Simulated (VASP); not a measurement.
# SnS2 in VASP: single point with PBEsol

Aim: the single point of SnS2 with PBEsol.

Everything below comes from runs of VASP 6.6.1. Logs are shortened: lines on timing, memory, paths and dates and some standing lists are left out, and cuts for length are marked.

### Step 1. The cell of the first run

The cell holds a slab with vacuum, 18 atoms: a = 6.059 Å, b = 6.324 Å, c = 24.128 Å, α = 90.00°, β = 90.00°, γ = 90.00°.

### Step 2. Single point, PBEsol (atoms taken out)

INCAR reads:

```
PREC = Accurate
ENCUT = 400
EDIFF = 1E-6
ISMEAR = 0
SIGMA = 0.05
LREAL = False
LASPH = True
NELM = 120
ALGO = Normal
ISIF = 2
LWAVE = False
LCHARG = True
LDIPOL = True
IDIPOL = 3
DIPOL = 0.5 0.5 0.500
GGA = PS
LELF = True
LVHAR = True
LVACPOTAV = True
NBANDS = 93
GGA_COMPAT = False
NELMDL = -8
```

KPOINTS reads:

```
regular mesh
0
Gamma
  5 4 1
```

POSCAR reads:

```
SnS2
1.0
    6.0589188786      0.0000000000      0.0000000000
    0.0000000000      6.3242618826      0.0000000000
    0.0000000000      0.0000000000     24.1282857508
Sn S
6 12
Direct
    0.0000000000      0.5000000000      0.3108384938
    0.0000000000      0.0000000000      0.3865030963
    0.0000000000      0.5000000000      0.4621676988
    0.0000000000      0.0000000000      0.5378323012
    0.0000000000      0.5000000000      0.6134969037
    0.0000000000      0.0000000000      0.6891615062
    0.7567569599      0.8333333333      0.3108384938
    0.2432430401      0.1666666667      0.3108384938
    0.7567569599      0.3333333333      0.3865030963
    0.2432430401      0.6666666667      0.3865030963
    0.7567569599      0.8333333333      0.4621676988
    0.2432430401      0.1666666667      0.4621676988
    0.7567569599      0.3333333333      0.5378323012
    0.2432430401      0.6666666667      0.5378323012
    0.7567569599      0.8333333333      0.6134969037
    0.2432430401      0.1666666667      0.6134969037
    0.7567569599      0.3333333333      0.6891615062
    0.2432430401      0.6666666667      0.6891615062
```

Potentials or basis: VASP PAW PBE potentials, release 64 (Sn_d, S).

Command:

```sh
> cat potpaw_PBE.64/Sn_d/POTCAR potpaw_PBE.64/S/POTCAR > POTCAR
> mpirun -np 1 vasp_std > vasp.out
```

OUTCAR:

```text
PREC = Accurate
   ENCUT = 400
   EDIFF = 1E-6
   ISMEAR = 0
   LREAL = False
   LASPH = True
   NELM = 120
   ISIF = 2
   GGA = PS
   NELMDL = -8

 ion  position               nearest neighbor table
   1  0.000  0.500  0.311-   7 2.57   8 2.57   9 2.57  10 2.57   2 3.65   2 3.65   3 3.65
   2  0.000  0.000  0.387-   9 2.57  10 2.57   7 2.57   8 2.57  11 2.57  12 2.57   4 3.65   1 3.65
                             1 3.65   3 3.65   3 3.65
   3  0.000  0.500  0.462-  13 2.57  14 2.57  11 2.57  12 2.57   9 2.57  10 2.57   5 3.65   4 3.65
                             4 3.65   2 3.65   2 3.65   1 3.65
   4  0.000  0.000  0.538-  11 2.57  12 2.57  13 2.57  14 2.57  15 2.57  16 2.57   2 3.65   3 3.65
                             3 3.65   5 3.65   5 3.65   6 3.65
   5  0.000  0.500  0.613-  15 2.57  16 2.57  17 2.57  18 2.57  13 2.57  14 2.57   3 3.65   6 3.65
                             6 3.65   4 3.65   4 3.65
   6  0.000  0.000  0.689-  17 2.57  18 2.57  15 2.57  16 2.57   5 3.65   5 3.65   4 3.65
   7  0.757  0.833  0.311-   1 2.57   2 2.57
   8  0.243  0.167  0.311-   1 2.57   2 2.57
   9  0.757  0.333  0.387-   2 2.57   1 2.57   3 2.57
  10  0.243  0.667  0.387-   2 2.57   1 2.57   3 2.57
  11  0.757  0.833  0.462-   4 2.57   3 2.57   2 2.57
  12  0.243  0.167  0.462-   4 2.57   3 2.57   2 2.57
  13  0.757  0.333  0.538-   3 2.57   4 2.57   5 2.57
  14  0.243  0.667  0.538-   3 2.57   4 2.57   5 2.57
  15  0.757  0.833  0.613-   5 2.57   6 2.57   4 2.57
  16  0.243  0.167  0.613-   5 2.57   6 2.57   4 2.57
  17  0.757  0.333  0.689-   6 2.57   5 2.57
  18  0.243  0.667  0.689-   6 2.57   5 2.57

  LATTYP: Found a simple orthorhombic cell.
 ALAT       =     6.0589188786
 B/A-ratio  =     1.0437937872
 C/A-ratio  =     3.9822757548

  Lattice vectors:

 A1 = (   6.0589188786,   0.0000000000,   0.0000000000)
 A2 = (   0.0000000000,   6.3242618826,   0.0000000000)
 A3 = (   0.0000000000,   0.0000000000,  24.1282857508)

Analysis of symmetry for initial positions (statically):
=====================================================================
 Subroutine PRICEL returns:
 Original cell was already a primitive cell.

 Routine SETGRP: Setting up the symmetry group for a
 simple orthorhombic supercell.

 Subroutine GETGRP returns: Found  4 space group operations
 (whereof  2 operations were pure point group operations)
 out of a pool of  8 trial point group operations.

The static configuration has the point symmetry C_2 .
 The point group associated with its full space group is C_2h.

Analysis of symmetry for dynamics (positions and initial velocities):
=====================================================================
 Subroutine PRICEL returns:
 Original cell was already a primitive cell.

 Routine SETGRP: Setting up the symmetry group for a
 simple orthorhombic supercell.

 Subroutine GETGRP returns: Found  4 space group operations
 (whereof  2 operations were pure point group operations)
 out of a pool of  8 trial point group operations.

The dynamic configuration has the point symmetry C_2 .
 The point group associated with its full space group is C_2h.

 Subroutine INISYM returns: Found  4 space group operations
 (whereof  2 operations are pure point group operations),
 and found     1 'primitive' translations

----------------------------------------------------------------------------------------

                                     Primitive cell

  volume of cell :     924.5522

  direct lattice vectors                    reciprocal lattice vectors
     6.058918879  0.000000000  0.000000000     0.165045946  0.000000000  0.000000000
     0.000000000  6.324261883  0.000000000     0.000000000  0.158121219  0.000000000
     0.000000000  0.000000000 24.128285751     0.000000000  0.000000000  0.041445133

  length of vectors
     6.058918879  6.324261883 24.128285751     0.165045946  0.158121219  0.041445133

  position of ions in fractional coordinates (direct lattice)
     0.000000000  0.500000000  0.310838494
     0.000000000  0.000000000  0.386503096
     0.000000000  0.500000000  0.462167699
     0.000000000  0.000000000  0.537832301
     0.000000000  0.500000000  0.613496904
     0.000000000  0.000000000  0.689161506
[... 10 lines left out ...]
     0.756756960  0.333333333  0.689161506
     0.243243040  0.666666667  0.689161506

  ion indices of the primitive-cell ions
   primitive index   ion index
                 1           1
                 2           2
                 3           3
                 4           4
                 5           5
                 6           6
[... 10 lines left out ...]
                17          17
                18          18

----------------------------------------------------------------------------------------

 KPOINTS: regular mesh

Automatic generation of k-mesh.
 Grid dimensions read from file:
 generate k-points for:    5    4    1

 Generating k-lattice:

  Cartesian coordinates                     Fractional coordinates (reciprocal lattice)
     0.033009189  0.000000000  0.000000000     0.200000000  0.000000000  0.000000000
     0.000000000  0.039530305  0.000000000     0.000000000  0.250000000  0.000000000
     0.000000000  0.000000000  0.041445133     0.000000000  0.000000000  1.000000000

  Length of vectors
     0.033009189  0.039530305  0.041445133

  Shift w.r.t. Gamma in fractional coordinates (k-lattice)
     0.000000000  0.000000000  0.000000000

 Subroutine IBZKPT returns following result:
 ===========================================

 Found     11 irreducible k-points:

 Following reciprocal coordinates:
            Coordinates               Weight
  0.000000  0.000000  0.000000      1.000000
  0.200000  0.000000  0.000000      2.000000
  0.400000  0.000000  0.000000      2.000000
  0.000000  0.250000  0.000000      2.000000
  0.200000  0.250000  0.000000      2.000000
  0.200000 -0.250000  0.000000      2.000000
  0.400000  0.250000  0.000000      2.000000
  0.400000 -0.250000  0.000000      2.000000
  0.000000  0.500000  0.000000      1.000000
  0.200000  0.500000  0.000000      2.000000
  0.400000  0.500000  0.000000      2.000000
   k-points           NKPTS =     11   k-points in BZ     NKDIM =     11   number of bands    NBANDS=     93
   number of dos      NEDOS =    301   number of ions     NIONS =     18
   total plane-waves  NPLWV = 268800
   dimension x,y,z NGX =    40 NGY =   42 NGZ =  160
   dimension x,y,z NGXF=    80 NGYF=   84 NGZF=  320
   ions per type =               6  12
   NGX,Y,Z   is equivalent  to a cutoff of  10.98, 11.04, 11.02 a.u.
   NGXF,Y,Z  is equivalent  to a cutoff of  21.95, 22.08, 22.05 a.u.
 SYSTEM =  unknown system
   PREC   = accura    normal or accurate (medium, high low for compatibility)
   ISTART =      0    job   : 0-new  1-cont  2-samecut
   ICHARG =      2    charge: 1-file 2-atom 10-const
   ISPIN  =      1    spin polarized calculation?
   LNONCOLLINEAR =      F non collinear calculations
   LSORBIT =      F    spin-orbit coupling
   LASPH  =      T    aspherical Exc in radial PAW
   ENCUT  =  400.0 eV  29.40 Ry    5.42 a.u.   9.88 10.31 39.35*2*pi/ulx,y,z
   NELM   =    120;   NELMIN=  2; NELMDL= -8     # of ELM steps
   EDIFF  = 0.1E-05   stopping-criterion for ELM
   LREAL  =      F    real-space projection
   EDIFFG = 0.1E-04   stopping-criterion for IOM
   NSW    =      0    number of steps for IOM
   IBRION =     -1    ionic relax: 0-MD 1-quasi-New 2-CG
   NFREE  =      0    steps in history (QN), initial steepest desc. (CG)
   ISIF   =      2    stress and relaxation
   ISYM   =      2    0-nonsym 1-usesym 2-fastsym
   POTIM  = 0.5000    time-step for ionic-motion
   TEBEG  =    0.0;   TEEND  =   0.0 temperature during run
   PSTRESS=    0.0 pullay stress
   NELECT =     156.0000    total number of electrons
   NUPDOWN=      -1.0000    fix difference up-down
   EMIN   =  10.00;   EMAX   =-10.00  energy-range for DOS
   EFERMI =   0.00;   METHOD = LEGACY
   ISMEAR =     0;   SIGMA  =   0.05  broadening in eV -4-tet -1-fermi 0-gaus
   EFERMI_NEDOS =   21; number of points for ismear=-14 and -15
   IALGO  =     38    algorithm
   IMIX   =      4    mixing-type and parameters
     AMIX     =   0.40;   BMIX     =  1.00
     AMIX_MAG =   1.60;   BMIX_MAG =  1.00
  volume/ion in A,a.u.               =      51.36       346.62
  Fermi-wavevector in a.u.,A,eV,Ry     =   0.904633  1.709509 11.134482  0.818361
  Thomas-Fermi vector in A             =   2.028104
   LORBIT       =      0    0 simple, 1 ext, 2 COOP (PROOUT), +10 PAW based schemes
   GGA     = PS    functional components
   LHFCALC =     F    Hartree Fock is set to
   AEXX    =    0.0000 exact exchange contribution
   IVDW    =     0    specifies the selected vdW correction
   LEPSILON=     F    determine dielectric tensor
   LRPA    =     F    only Hartree local field effects (RPA)
 non-spin polarized calculation
 Gauss-broadening in eV      SIGMA  =   0.05
  energy-cutoff  :      400.00
  volume of cell :      924.55
 maximum number of plane-waves:     16829
 NGX is ok and might be reduce to    40

 dipolmoment           0.000000      0.000000      0.000000 electrons x Angstroem

 number of electron     156.0000051 magnetization

 dipolmoment           0.000000      0.000000     -0.000000 electrons x Angstroem

 Free energy of the ion-electron system (eV)
  ---------------------------------------------------
  ext. energy  EPLUGINS =         0.00000000
  ---------------------------------------------------
  free energy    TOTEN  =       -81.46276658 eV

  energy without entropy =      -81.46212662  energy(sigma->0) =      -81.46244660

 E-fermi :  -0.8596     XC(G=0):  -4.9633

 val. band max:       -0.9380827190   @ k =   0.0000   0.0000   0.0000
 cond. band min:      -0.7963561389   @ k =   0.0000   0.0000   0.0000
 fundamental gap:      0.1417265801
 Fermi energy:        -0.8596168862

 k-point     1 :       0.0000    0.0000    0.0000
  band No.  band energies     occupation
      1     -22.3547      2.00000
      2     -22.3546      2.00000
      3     -22.3118      2.00000
      4     -22.3116      2.00000
      5     -22.2637      2.00000
      6     -22.2634      2.00000
[... 1012 lines left out ...]
     89       3.6434      0.00000
     90       3.6910      0.00000
 [bands above 90 left out]

------------------------ aborting loop because EDIFF is reached ----------------------------------------

  FORCE on cell =-STRESS in cart. coord.  units (eV):
  Direction    XX          YY          ZZ          XY          YZ          ZX
  --------------------------------------------------------------------------------------
  -------------------------------------------------------------------------------------
  Total       -3.8356602    -10.8355299     -3.8781050      6.2692803      0.0000000      0.0000000
  in kB       -6.6469016    -18.7771331     -6.7204553     10.8641766      0.0000000      0.0000000
  external PRESSURE =     -10.7148300 kB  Pullay stress =       0.0000000 kB

 VOLUME and BASIS-vectors are now :
 -----------------------------------------------------------------------------
  energy-cutoff  :      400.00
  volume of cell :      924.55
      direct lattice vectors                 reciprocal lattice vectors
     6.058918879  0.000000000  0.000000000     0.165045946  0.000000000  0.000000000
     0.000000000  6.324261883  0.000000000     0.000000000  0.158121219  0.000000000
     0.000000000  0.000000000 24.128285751     0.000000000  0.000000000  0.041445133

 POSITION                                       TOTAL-FORCE (eV/Angst)
 -----------------------------------------------------------------------------------
      0.00000      3.16213      7.50000         0.000000      0.000000      1.782124
      0.00000      0.00000      9.32566         0.000000      0.000000     -0.559922
      0.00000      3.16213     11.15131         0.000000      0.000000      0.161660
      0.00000      0.00000     12.97697         0.000000      0.000000     -0.161660
      0.00000      3.16213     14.80263         0.000000      0.000000      0.559922
      0.00000      0.00000     16.62829         0.000000      0.000000     -1.782124
[... 10 lines left out ...]
      4.58513      2.10809     16.62829         0.572857     -0.888024      0.321878
      1.47379      4.21617     16.62829        -0.572857      0.888024      0.321878
 -----------------------------------------------------------------------------------
    total drift:                                0.000000      0.000000     -0.000000

  FREE ENERGIE OF THE ION-ELECTRON SYSTEM (eV)
  ---------------------------------------------------
  free  energy   TOTEN  =       -81.4627665753 eV

  energy  without entropy=      -81.4621266219  energy(sigma->0) =      -81.46244660

 vacuum level on the upper side and lower side of the slab         4.563         4.563
```

Run time: 34 min. Hardware: 1 thread of Oxide Virtual Turin-like, shared host; peak memory 0.81 GiB.

Results:

* Free energy: -81.4628 eV
* Largest force: 1.782 eV/Å
* Band gap on the k mesh: 0.14 eV

Forces in eV/Å, atoms in the order of the input:
```
Sn   0.000  0.000  1.782
Sn   0.000  0.000 -0.560
Sn   0.000  0.000  0.162
Sn   0.000  0.000 -0.162
Sn   0.000  0.000  0.560
Sn   0.000  0.000 -1.782
S    0.573 -0.888 -0.322
S   -0.573  0.888 -0.322
S   -0.055 -0.073 -0.398
S    0.055  0.073 -0.398
S    0.000  0.003  0.127
S    0.000 -0.003  0.127
S    0.000  0.003 -0.127
S    0.000 -0.003 -0.127
S   -0.055 -0.073  0.398
S    0.055  0.073  0.398
S    0.573 -0.888  0.322
S   -0.573  0.888  0.322
```

Caveat: the cell differs from its parent crystal (atoms taken out); semilocal functionals underestimate gaps, and a narrow one can read as zero; the PAW data sets were made with another functional, which shifts forces and pressure a little; spin-orbit coupling is left out, which moves the levels of the heavy elements.
